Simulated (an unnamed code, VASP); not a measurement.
# CuSi16: VASP beside the unnamed code

Contents of INCAR:

```
SYSTEM = CuSi16
PREC = Accurate
ENCUT = 520
EDIFF = 1E-6
ISMEAR = -1
SIGMA = 0.02
LREAL = Auto
LASPH = .True.
NELM = 150
ALGO = Normal
ISIF = 2
LWAVE = .False.
LCHARG = .False.
ISPIN = 2
MAGMOM = 0 0 0 0 0 0 0 0 0 0 0 0 0 0 0 0 1
LORBIT = 11
LMAXMIX = 4
IBRION = 2
NSW = 45
EDIFFG = -0.08
KPAR = 2
```

File KPOINTS:

```
regular mesh
0
Gamma
  2 2 2
  0 0 0
```

Contents of POSCAR:

```
CuSi16
1.0
    0.0000000000      5.4300000000      5.4300000000
    5.4300000000      0.0000000000      5.4300000000
    5.4300000000      5.4300000000      0.0000000000
Si Cu
16 1
Direct
    0.0000000000      0.0000000000      0.0000000000
    0.1250000000      0.1250000000      0.1250000000
    0.0000000000      0.0000000000      0.5000000000
    0.1250000000      0.1250000000      0.6250000000
    0.0000000000      0.5000000000      0.0000000000
    0.1250000000      0.6250000000      0.1250000000
    0.0000000000      0.5000000000      0.5000000000
    0.1250000000      0.6250000000      0.6250000000
    0.5000000000      0.0000000000      0.0000000000
    0.6250000000      0.1250000000      0.1250000000
    0.5000000000      0.0000000000      0.5000000000
    0.6250000000      0.1250000000      0.6250000000
    0.5000000000      0.5000000000      0.0000000000
    0.6250000000      0.6250000000      0.1250000000
    0.5000000000      0.5000000000      0.5000000000
    0.6250000000      0.6250000000      0.6250000000
    0.0592029000      0.3030866000      0.8196300000
```

Input for the unnamed code:

```yaml
accuracy: low
crystal:
  lattice:
    - [0.0, 5.43, 5.43]
    - [5.43, 0.0, 5.43]
    - [5.43, 5.43, 0.0]
  atoms:
    - { symbol: Si, position: [0.0, 0.0, 0.0] }
    - { symbol: Si, position: [0.125, 0.125, 0.125] }
    - { symbol: Si, position: [0.0, 0.0, 0.5] }
    - { symbol: Si, position: [0.125, 0.125, 0.625] }
    - { symbol: Si, position: [0.0, 0.5, 0.0] }
    - { symbol: Si, position: [0.125, 0.625, 0.125] }
    - { symbol: Si, position: [0.0, 0.5, 0.5] }
    - { symbol: Si, position: [0.125, 0.625, 0.625] }
    - { symbol: Si, position: [0.5, 0.0, 0.0] }
    - { symbol: Si, position: [0.625, 0.125, 0.125] }
    - { symbol: Si, position: [0.5, 0.0, 0.5] }
    - { symbol: Si, position: [0.625, 0.125, 0.625] }
    - { symbol: Si, position: [0.5, 0.5, 0.0] }
    - { symbol: Si, position: [0.625, 0.625, 0.125] }
    - { symbol: Si, position: [0.5, 0.5, 0.5] }
    - { symbol: Si, position: [0.625, 0.625, 0.625] }
    - { symbol: Cu, position: [0.0592029, 0.3030866, 0.81963], spin: 1.0 }
magnetization:
  spin_polarized: true
basis:
  ecutwfc: 420.0
kpoints:
  mp_grid: { grid: [2, 2, 2] }
hamiltonian:
  xc: lda
  pseudopotentials: { kind: paw, paw: { folder: soft_1 } }
scf:
  occupations: { method: fermi_dirac, width: 0.02 }
  lower_state_search: "off"
relax:
  f_tol: 0.08
  max_steps: 25
  adjacent_minimum: "off"
output:
  write_density: true
  write_potential: true
  elf: true
  volumetric_format: npy
```

Alike in both runs: task relaxation of the atoms; functional LDA; k mesh 2 × 2 × 2; occupations fermi-dirac, width 0.02 eV; collinear spin.

|  | VASP | unnamed code |
| --- | --- | --- |
| version | VASP 6.6.1 | unnamed code |
| potentials or method | VASP PAW LDA potentials, release 64 (Si, Cu) | scalar-relativistic, plane waves, PAW |
| plane-wave cutoff (eV) | 520 | 420 |
| valence electrons in the cell | 75 | 83 |

|  | VASP | unnamed code | unnamed code less VASP |
| --- | --- | --- | --- |
| net moment per atom (μB) | 0.00 | 0.00 | 0.000 |

The unnamed code warns that its potentials were made for another functional, while VASP's fit it. LDA's correlation is that of Perdew and Zunger in VASP and of Perdew and Wang (1992) in the unnamed code. VASP's potentials hold 75 valence electrons a cell and the unnamed code's 83, so a difference there can come from the potentials and not from the codes. The unnamed code's warnings: seeded moment not kept.

The k mesh is coarse, so the values compare programs but aren't converged.

Cost of the runs:

- unnamed code: 76 s of wall time on 2 threads of an Arm Neoverse N1, started by `dft run input.yaml --threads 2 --pin off --max-ram 5120MiB --backend cpu --events-out ev --progress --plain --runs-dir out`.

Each time is that of a single run on a shared host, so it is rough. The unnamed code's time covers its whole relaxation, of 4 steps. The unnamed code was a development build.
